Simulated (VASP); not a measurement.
# Si30C (a cell with a defect) in VASP: notebook

Si30C (a cell with a defect) is run at these levels: PBE; tasks: relaxation of the atoms.

Program: VASP 6.6.1. These are calculated values, not measurements. Logs are shortened: lines on timing, memory, paths and dates and some standing lists are left out, and cuts for length are marked.

## (1) The cell of the first run

The cell holds a defect, 31 atoms: a = 9.220 Å, b = 9.220 Å, c = 9.992 Å, α = 116.09°, β = 116.09°, γ = 92.69°.

## (2) Relaxation of the atoms, PBE (atoms taken out)

File INCAR:

```
SYSTEM = Si30C
ALGO = Normal
EDIFF = 1E-6
EDIFFG = -0.02
ENCUT = 520
GGA = PE
IBRION = 2
ISIF = 2
ISMEAR = 0
KPAR = 2
LASPH = .True.
LCHARG = .False.
LREAL = Auto
LWAVE = .False.
NELM = 80
NSW = 80
PREC = Accurate
SIGMA = 0.02
```

File KPOINTS:

```
Automatic mesh
0
Gamma
  2 2 2
  0.5 0.5 0.5
```

File POSCAR:

```
Si30C
1.0
   -5.7769209609      3.3353068718      6.3650226989
    5.7769209609     -3.3353068718      6.3650226989
    3.8512806405      6.6706137437     -6.3650226989
C Si
1 30
Direct
    0.2397988032      0.0731321366      0.2500000000
    0.7397988032      0.5731321366      0.2500000000
    0.1147988032      0.4481321366      0.5000000000
    0.6147988032      0.9481321366      0.5000000000
    0.4897988032      0.3231321366      0.7500000000
    0.9897988032      0.8231321366      0.7500000000
    0.8647988032      0.1981321366      0.0000000000
    0.3647988032      0.6981321366      1.0000000000
    0.3231321366      0.4897988032      0.2500000000
    0.8231321366      0.9897988032      0.2500000000
    0.1981321366      0.8647988032      0.5000000000
    0.6981321366      0.3647988032      0.5000000000
    0.5731321366      0.7397988032      0.7500000000
    0.0731321366      0.2397988032      0.7500000000
    0.9481321366      0.6147988032      1.0000000000
    0.4481321366      0.1147988032      0.0000000000
    0.4268678634      0.2602011968      0.2500000000
    0.9268678634      0.7602011968      0.2500000000
    0.3018678634      0.6352011968      0.5000000000
    0.8018678634      0.1352011968      0.5000000000
    0.6768678634      0.5102011968      0.7500000000
    0.1768678634      0.0102011968      0.7500000000
    0.0518678634      0.3852011968      0.0000000000
    0.5518678634      0.8852011968      1.0000000000
    0.5102011968      0.6768678634      0.2500000000
    0.0102011968      0.1768678634      0.2500000000
    0.3852011968      0.0518678634      0.5000000000
    0.8852011968      0.5518678634      0.5000000000
    0.7602011968      0.9268678634      0.7500000000
    0.2602011968      0.4268678634      0.7500000000
    0.6352011968      0.3018678634      0.0000000000
```

Potentials or basis: VASP PAW PBE potentials, release 64 (C, Si).

Launch:

```
$ cat potpaw_PBE.64/C/POTCAR potpaw_PBE.64/Si/POTCAR > POTCAR
$ mpirun -np 4 vasp_std > vasp.out
```

OUTCAR:

```text
SYSTEM = Si30C
   EDIFF = 1E-6
   EDIFFG = -0.02
   ENCUT = 520
   GGA = PE
   IBRION = 2
   ISIF = 2
   ISMEAR = 0
   LASPH = .True.
   LREAL = Auto
   NELM = 80
   NSW = 80
   PREC = Accurate

 ion  position               nearest neighbor table
   1  0.240  0.073  0.250-  26 2.36  27 2.36  17 2.38
   2  0.740  0.573  0.250-  25 2.36  31 2.36  28 2.36  18 2.38
   3  0.115  0.448  0.500-  28 2.36  26 2.36  30 2.36  19 2.38
   4  0.615  0.948  0.500-  27 2.36  25 2.36  29 2.36  20 2.38
   5  0.490  0.323  0.750-  30 2.36  27 2.36  31 2.36  21 2.38
   6  0.990  0.823  0.750-  29 2.36  28 2.36  22 2.38
   7  0.865  0.198  0.000-  31 2.36  29 2.36  26 2.36  23 2.38
   8  0.365  0.698  0.000-  30 2.36  25 2.36  24 2.38
   9  0.323  0.490  0.250-  17 2.36  19 2.36  23 2.36  25 2.38
  10  0.823  0.990  0.250-  18 2.36  20 2.36  24 2.36  26 2.38
  11  0.198  0.865  0.500-  19 2.36  22 2.36  18 2.36  27 2.38
  12  0.698  0.365  0.500-  20 2.36  21 2.36  17 2.36  28 2.38
  13  0.573  0.740  0.750-  21 2.36  24 2.36  19 2.36  29 2.38
  14  0.073  0.240  0.750-  22 2.36  23 2.36  20 2.36  30 2.38
  15  0.948  0.615  0.000-  23 2.36  18 2.36  21 2.36
  16  0.448  0.115  0.000-  24 2.36  17 2.36  22 2.36  31 2.38
  17  0.427  0.260  0.250-   9 2.36  16 2.36  12 2.36   1 2.38
  18  0.927  0.760  0.250-  10 2.36  15 2.36  11 2.36   2 2.38
  19  0.302  0.635  0.500-  11 2.36   9 2.36  13 2.36   3 2.38
  20  0.802  0.135  0.500-  12 2.36  10 2.36  14 2.36   4 2.38
  21  0.677  0.510  0.750-  13 2.36  12 2.36  15 2.36   5 2.38
[... 8 lines left out ...]
  30  0.260  0.427  0.750-   5 2.36   8 2.36   3 2.36  14 2.38
  31  0.635  0.302  0.000-   7 2.36   2 2.36   5 2.36  16 2.38

  LATTYP: Found a face centered orthorhombic cell.
 ALAT       =    12.7300453978
 B/A-ratio  =     1.0480109906
 C/A-ratio  =     1.2101388550

  Lattice vectors:

 A1 = (   9.6282016014,   3.3353068719,   0.0000000000)
 A2 = (   3.8512806405,   6.6706137437,   6.3650226989)
 A3 = (   5.7769209609,  -3.3353068718,   6.3650226989)

Analysis of symmetry for initial positions (statically):
=====================================================================
 Subroutine PRICEL returns:
 Original cell was already a primitive cell.

 Routine SETGRP: Setting up the symmetry group for a
 face centered orthorhombic supercell.

 Subroutine GETGRP returns: Found  1 space group operations
 (whereof  1 operations were pure point group operations)
 out of a pool of  8 trial point group operations.

The static configuration has the point symmetry C_1 .

Analysis of symmetry for dynamics (positions and initial velocities):
=====================================================================
 Subroutine PRICEL returns:
 Original cell was already a primitive cell.

 Routine SETGRP: Setting up the symmetry group for a
 face centered orthorhombic supercell.

 Subroutine GETGRP returns: Found  1 space group operations
 (whereof  1 operations were pure point group operations)
 out of a pool of  8 trial point group operations.

The dynamic configuration has the point symmetry C_1 .

 Subroutine INISYM returns: Found  1 space group operations
 (whereof  1 operations are pure point group operations),
 and found     1 'primitive' translations

----------------------------------------------------------------------------------------

                                     Primitive cell

  volume of cell :     654.0801

  direct lattice vectors                    reciprocal lattice vectors
    -5.776920961  3.335306872  6.365022699    -0.032456736  0.093694527  0.078554315
     5.776920961 -3.335306872  6.365022699     0.097370209  0.018738905  0.078554315
     3.851280641  6.670613744 -6.365022699     0.064913473  0.112433432  0.000000000

  length of vectors
     9.220119396  9.220119396  9.992145127     0.126502508  0.126502508  0.129826945

  position of ions in fractional coordinates (direct lattice)
     0.239798803  0.073132137  0.250000000
     0.739798803  0.573132137  0.250000000
     0.114798803  0.448132137  0.500000000
     0.614798803  0.948132137  0.500000000
     0.489798803  0.323132137  0.750000000
     0.989798803  0.823132137  0.750000000
[... 23 lines left out ...]
     0.260201197  0.426867863  0.750000000
     0.635201197  0.301867863  0.000000000

  ion indices of the primitive-cell ions
   primitive index   ion index
                 1           1
                 2           2
                 3           3
                 4           4
                 5           5
                 6           6
[... 23 lines left out ...]
                30          30
                31          31

----------------------------------------------------------------------------------------

 KPOINTS: Automatic mesh

Automatic generation of k-mesh.
 Grid dimensions read from file:
 generate k-points for:    2    2    2

 Generating k-lattice:

  Cartesian coordinates                     Fractional coordinates (reciprocal lattice)
    -0.016228368  0.046847264  0.039277158     0.500000000  0.000000000 -0.000000000
     0.048685104  0.009369453  0.039277158     0.000000000  0.500000000  0.000000000
     0.032456736  0.056216716  0.000000000     0.000000000  0.000000000  0.500000000

  Length of vectors
     0.063251254  0.063251254  0.064913473

  Shift w.r.t. Gamma in fractional coordinates (k-lattice)
     0.500000000  0.500000000  0.500000000

 Subroutine IBZKPT returns following result:
 ===========================================

 Found      4 irreducible k-points:

 Following reciprocal coordinates:
            Coordinates               Weight
  0.250000  0.250000  0.250000      2.000000
 -0.250000  0.250000  0.250000      2.000000
 -0.250000  0.250000 -0.250000      2.000000
 -0.250000 -0.250000  0.250000      2.000000
   k-points           NKPTS =      4   k-points in BZ     NKDIM =      4   number of bands    NBANDS=     78
   number of dos      NEDOS =    301   number of ions     NIONS =     31
   total plane-waves  NPLWV = 392000
   dimension x,y,z NGX =    70 NGY =   70 NGZ =   80
   dimension x,y,z NGXF=   140 NGYF=  140 NGZF=  160
   ions per type =               1  30
   NGX,Y,Z   is equivalent  to a cutoff of  12.62, 12.62, 13.31 a.u.
   NGXF,Y,Z  is equivalent  to a cutoff of  25.24, 25.24, 26.62 a.u.
 SYSTEM =  Si30C
   PREC   = accura    normal or accurate (medium, high low for compatibility)
   ISTART =      0    job   : 0-new  1-cont  2-samecut
   ICHARG =      2    charge: 1-file 2-atom 10-const
   ISPIN  =      1    spin polarized calculation?
   LNONCOLLINEAR =      F non collinear calculations
   LSORBIT =      F    spin-orbit coupling
   LASPH  =      T    aspherical Exc in radial PAW
   ENCUT  =  520.0 eV  38.22 Ry    6.18 a.u.  17.14 17.14 18.58*2*pi/ulx,y,z
   NELM   =     80;   NELMIN=  2; NELMDL= -5     # of ELM steps
   EDIFF  = 0.1E-05   stopping-criterion for ELM
   LREAL  =      T    real-space projection
   EDIFFG = -.2E-01   stopping-criterion for IOM
   NSW    =     80    number of steps for IOM
   IBRION =      2    ionic relax: 0-MD 1-quasi-New 2-CG
   NFREE  =      1    steps in history (QN), initial steepest desc. (CG)
   ISIF   =      2    stress and relaxation
   ISYM   =      2    0-nonsym 1-usesym 2-fastsym
   POTIM  = 0.5000    time-step for ionic-motion
   TEBEG  =    0.0;   TEEND  =   0.0 temperature during run
   PSTRESS=    0.0 pullay stress
   NELECT =     124.0000    total number of electrons
   NUPDOWN=      -1.0000    fix difference up-down
   EMIN   =  10.00;   EMAX   =-10.00  energy-range for DOS
   EFERMI =   0.00;   METHOD = LEGACY
   ISMEAR =     0;   SIGMA  =   0.02  broadening in eV -4-tet -1-fermi 0-gaus
   EFERMI_NEDOS =   21; number of points for ismear=-14 and -15
   IALGO  =     38    algorithm
   IMIX   =      4    mixing-type and parameters
     AMIX     =   0.40;   BMIX     =  1.00
     AMIX_MAG =   1.60;   BMIX_MAG =  1.00
  volume/ion in A,a.u.               =      21.10       142.39
  Fermi-wavevector in a.u.,A,eV,Ry     =   0.940456  1.777204 12.033771  0.884457
  Thomas-Fermi vector in A             =   2.067869
   LORBIT       =      0    0 simple, 1 ext, 2 COOP (PROOUT), +10 PAW based schemes
   GGA     = PE    functional components
   LHFCALC =     F    Hartree Fock is set to
   AEXX    =    0.0000 exact exchange contribution
   IVDW    =     0    specifies the selected vdW correction
   LEPSILON=     F    determine dielectric tensor
   LRPA    =     F    only Hartree local field effects (RPA)
 conjugate gradient relaxation of ions
 non-spin polarized calculation
 Gauss-broadening in eV      SIGMA  =   0.02
  energy-cutoff  :      520.00
  volume of cell :      654.08
 maximum number of plane-waves:     17670
 NGX is ok and might be reduce to    70

--------------------------------------- Ionic step        1  -------------------------------------------

 number of electron     124.0000000 magnetization

 Free energy of the ion-electron system (eV)
  ---------------------------------------------------
  ext. energy  EPLUGINS =         0.00000000
  ---------------------------------------------------
  free energy    TOTEN  =      -164.13371772 eV

  energy without entropy =     -164.12873282  energy(sigma->0) =     -164.13122527

------------------------ aborting loop because EDIFF is reached ----------------------------------------

  FORCE on cell =-STRESS in cart. coord.  units (eV):
  Direction    XX          YY          ZZ          XY          YZ          ZX
  --------------------------------------------------------------------------------------
  -------------------------------------------------------------------------------------
  Total       -6.9484475     -9.9389758    -10.4437743      3.8059987      1.2935680      2.6648871
  in kB      -17.0203095    -24.3456461    -25.5821566      9.3228417      3.1686110      6.5276745
  external PRESSURE =     -22.3160374 kB  Pullay stress =       0.0000000 kB
[... 176 lines left out ...]
  FREE ENERGIE OF THE ION-ELECTRON SYSTEM (eV)
  ---------------------------------------------------
  free  energy   TOTEN  =      -166.0192616557 eV

  energy  without entropy=     -166.0192126332  energy(sigma->0) =     -166.01923714

[... ionic steps 4 to 26 ...]

--------------------------------------- Ionic step       27  -------------------------------------------

 number of electron     124.0000000 magnetization

------------------------ aborting loop because EDIFF is reached ----------------------------------------

  FORCE on cell =-STRESS in cart. coord.  units (eV):
  Direction    XX          YY          ZZ          XY          YZ          ZX
  --------------------------------------------------------------------------------------
  -------------------------------------------------------------------------------------
  Total       -9.4734109    -12.7499372    -17.4958714      5.0947200      2.5578102      3.2196104
  in kB      -23.2052391    -31.2311316    -42.8563570     12.4795808      6.2653882      7.8864762
  external PRESSURE =     -32.4309093 kB  Pullay stress =       0.0000000 kB
[... 115 lines left out ...]
  energy  without entropy=     -166.7289861604  energy(sigma->0) =     -166.72898973

--------------------------------------- Ionic step       29  -------------------------------------------

 number of electron     124.0000000 magnetization

 Free energy of the ion-electron system (eV)
  ---------------------------------------------------
  ext. energy  EPLUGINS =         0.00000000
  ---------------------------------------------------
  free energy    TOTEN  =      -166.72924918 eV

  energy without entropy =     -166.72924147  energy(sigma->0) =     -166.72924532

 E-fermi :   5.2585     XC(G=0):  -9.1551

 val. band max:        5.2071500372   @ k =  -0.2500  -0.2500   0.2500
 cond. band min:       5.3098788177   @ k =  -0.2500   0.2500  -0.2500
 fundamental gap:      0.1027287804
 Fermi energy:         5.2585150226

 k-point     1 :       0.2500    0.2500    0.2500
  band No.  band energies     occupation
      1      -7.0479      2.00000
      2      -5.7953      2.00000
      3      -5.7574      2.00000
      4      -5.6307      2.00000
      5      -5.0608      2.00000
      6      -4.4436      2.00000
[... 297 lines left out ...]
     73       7.5643      0.00000
     74       7.6214      0.00000
 [bands above 74 left out]

------------------------ aborting loop because EDIFF is reached ----------------------------------------

  FORCE on cell =-STRESS in cart. coord.  units (eV):
  Direction    XX          YY          ZZ          XY          YZ          ZX
  --------------------------------------------------------------------------------------
  -------------------------------------------------------------------------------------
  Total       -9.5067939    -12.7389961    -17.5640397      5.0627970      2.5597578      3.2306698
  in kB      -23.2870113    -31.2043312    -43.0233362     12.4013850      6.2701589      7.9135663
  external PRESSURE =     -32.5048929 kB  Pullay stress =       0.0000000 kB
[... 46 lines left out ...]
  FREE ENERGIE OF THE ION-ELECTRON SYSTEM (eV)
  ---------------------------------------------------
  free  energy   TOTEN  =      -166.7292491796 eV

  energy  without entropy=     -166.7292414701  energy(sigma->0) =     -166.72924532

 reached required accuracy - stopping structural energy minimisation
```

Run time: 17 min. Hardware: 4 MPI ranks of Intel Xeon 6975P-C (Granite Rapids), shared host; peak memory 0.53 GiB.

What came out:

| Item | Value |
| --- | --- |
| Free energy | -166.7292 eV |
| Energy gained by relaxing | 83.7 meV/atom |
| Ionic steps | 29 |
| Pressure after relaxing | -3.3 GPa |
| Largest force after relaxing | 0.015 eV/Å |
| Band gap on the k mesh | 0.10 eV |

Forces in eV/Å, atoms in the order of the input:
```
C   -0.005 -0.001 -0.015
Si  -0.003  0.000 -0.001
Si   0.000  0.004 -0.001
Si   0.004 -0.003  0.004
Si   0.001  0.000  0.004
Si  -0.001 -0.004  0.003
Si  -0.003 -0.011  0.005
Si   0.000  0.006  0.004
Si   0.006  0.003 -0.003
Si   0.007 -0.002  0.003
Si  -0.007  0.005  0.000
Si   0.003  0.003 -0.002
Si   0.005  0.000  0.000
Si   0.004  0.005  0.004
Si  -0.001  0.005  0.003
Si  -0.003 -0.010  0.006
Si  -0.009 -0.004 -0.009
Si  -0.002 -0.002 -0.001
Si   0.004  0.007  0.001
Si   0.001 -0.002  0.001
Si   0.001 -0.003 -0.009
Si   0.001 -0.010 -0.008
Si   0.004  0.000  0.006
Si   0.001  0.008 -0.010
Si  -0.002  0.002 -0.006
Si   0.002 -0.008  0.006
Si  -0.008 -0.004  0.002
Si   0.005  0.009 -0.003
Si   0.004  0.003  0.013
Si  -0.002  0.004  0.007
Si  -0.006 -0.003  0.000
```

Step by step:
```tsv
step	energy change (eV)	largest force (eV/Å)	pressure (GPa)
1	0.0000	2.4913	-2.23
2	-0.9598	2.1410	-2.77
3	-1.8855	2.1826	-2.86
4	-2.0262	1.2427	-3.22
5	-2.1052	0.9499	-3.18
6	-2.1086	0.9169	-3.16
7	-2.3792	0.7982	-3.21
8	-2.3853	0.9123	-3.20
9	-2.4907	0.3464	-3.36
10	-2.4920	0.2665	-3.36
11	-2.5295	0.2096	-3.35
12	-2.5418	0.2433	-3.33
13	-2.5666	0.1768	-3.26
14	-2.5684	0.2786	-3.24
15	-2.5804	0.2116	-3.20
16	-2.5807	0.1427	-3.21
17	-2.5851	0.0811	-3.21
18	-2.5853	0.0752	-3.21
19	-2.5873	0.0750	-3.20
20	-2.5875	0.0755	-3.19
21	-2.5893	0.0718	-3.19
22	-2.5908	0.1098	-3.20
23	-2.5921	0.0620	-3.21
24	-2.5932	0.0923	-3.22
25	-2.5943	0.0361	-3.23
26	-2.5947	0.0360	-3.24
27	-2.5951	0.0206	-3.24
28	-2.5953	0.0210	-3.25
29	-2.5955	0.0154	-3.25
```

Final structure:
```xyz
31
Lattice="-5.7769 3.3353 6.3650 5.7769 -3.3353 6.3650 3.8513 6.6706 -6.3650" Properties=species:S:1:pos:R:3 pbc="T T T"
C     0.4239    2.4838    0.5589
Si   -0.0134    2.1840    6.8147
Si    3.8329    2.2053    0.4060
Si    3.8999    2.1208    6.7771
Si    1.9198    5.6197    0.4077
Si    1.8781    5.4830    6.6891
Si   -3.8955    2.3229    6.7689
Si    5.7446    5.5595    0.3650
Si    1.8920    1.1225    3.5158
Si    1.8676    1.1358   10.0513
Si    5.7975    1.0531    3.6826
Si   -0.0194    4.4000    3.5016
Si    3.8572    4.4248    3.5661
Si    3.8239    4.4634   -2.8181
Si    1.8657    7.7345    3.8002
Si   -1.8518    1.1664    3.4294
Si    0.1027    2.2813    2.4079
Si   -0.0784    2.1759    9.2243
Si    3.8863    2.1853    2.8114
Si   -1.9783    5.5509    2.8003
Si    1.9169    5.5873    2.8105
Si    1.8847    5.5605   -3.6361
Si    5.8001    5.5278   -3.5600
Si    1.9202   -1.0818    9.1242
Si    1.9265    1.0981    5.9147
Si    1.6996    1.3300   -0.2348
Si    0.0900    4.1525   -0.2351
Si   -0.0415    4.4020    5.8979
Si    3.8757    4.4087    5.9567
Si    3.8387    4.4416   -0.4221
Si   -1.9484    1.1831    5.8649
```

Caveat: the cell differs from its parent crystal (atoms taken out).

[end of part 1 of 2]
